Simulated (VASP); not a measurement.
Al9H, 20 atoms in the cell. The cell holds a slab with vacuum, 20 atoms: a = 5.709 Å, b = 9.808 Å, c = 22.790 Å, α = 90.00°, β = 90.00°, γ = 98.37°. 

```yaml
Program: VASP 6.6.1
Task: single point
Functional: PBE
Potentials_or_basis: VASP PAW PBE potentials, release 64 (Al, H)
Cutoff: 520 eV
k_mesh: 5 × 3 × 1
Occupations: gaussian, width 0.1 eV
Spin: no spin polarisation
Dipole_correction: yes
Further_INCAR_settings: LREAL = Auto; ALGO = Normal; EDIFF = 1e-06; NBANDS = 44
```

Potentials or basis: VASP PAW PBE potentials, release 64 (Al, H).

Command:

```sh
$ cat potpaw_PBE.64/Al/POTCAR potpaw_PBE.64/H/POTCAR > POTCAR
$ mpirun -np 1 vasp_std > vasp.out
```

Hardware: 1 thread of Intel Xeon 8259CL, on a shared host.

Question: How long does it take, and how much memory?

Answer: Wall time 34 min on 1 thread of Intel Xeon 8259CL, on a shared host, peak memory 1.2 GiB. Counts: scf iterations 27, k points 8.
